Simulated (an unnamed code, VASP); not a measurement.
# Ru2C in VASP and in the unnamed code

```
Ru C
1.0
     4.93494    0.00000    0.00000
     0.00000    5.63392    0.00000
     0.00000    0.00000    4.97465
Ru C
8 4
Cartesian
  1.2027 0.6031 0.3709
  3.7323 0.6031 2.1164
  1.2648 2.2139 2.8582
  3.6701 2.2139 4.6038
  1.2027 5.0308 2.8582
  3.7323 5.0308 4.6038
  1.2648 3.4201 0.3709
  3.6701 3.4201 2.1164
  2.4675 0.8193 3.7310
  0.0000 1.9977 1.2437
  2.4675 4.8146 1.2437
  0.0000 3.6362 3.7310
```

Alike in both runs: functional PBE; k mesh 6 × 6 × 6; occupations gaussian, width 0.1 eV; no spin polarisation.

The unnamed code relaxed the structure, and its values are those at the end. VASP's run is a single point on that final structure, the one shown.

|  | VASP | unnamed code |
| --- | --- | --- |
| version | VASP 6.6.1 | unnamed code |
| potentials or method | VASP PAW PBE potentials, release 64 (Ru_pv, C) | scalar-relativistic, plane waves, PAW |
| plane-wave cutoff (eV) | 520 | 420 |
| valence electrons in the cell | 128 | 144 |

VASP gave:

| Item | Value |
| --- | --- |
| gap on the k mesh at the Fermi level (eV) | none |
| pressure (GPa) | 0.1 |

**Question.** Estimate the unnamed code's values.

**Answer.** gap on the k mesh at the Fermi level (eV): none; pressure (GPa): 0.0.

A gap of «none» marks a metal or a gap that the smearing closes. VASP's potentials hold 128 valence electrons a cell and the unnamed code's 144, so a difference there can come from the potentials and not from the codes.

Cost of the runs:

|  | VASP | unnamed code |
| --- | --- | --- |
| wall time | not given | 7.4 min |
| run on | 1 core | 1 thread |
| processor | Intel Xeon 8259CL | Intel Xeon Platinum 8259CL (Skylake/Cascade Lake) |
| launch command | `mpirun -np 1 vasp_std > vasp.out` | `dft run input.yaml --threads 1 --pin off --max-ram 2560MiB --backend cpu --events-out ev --progress --plain --runs-dir out` |

Each run was timed once on a host shared with other jobs, which can slow it. The unnamed code's time covers its whole relaxation, of 7 steps. The unnamed code was a development build.
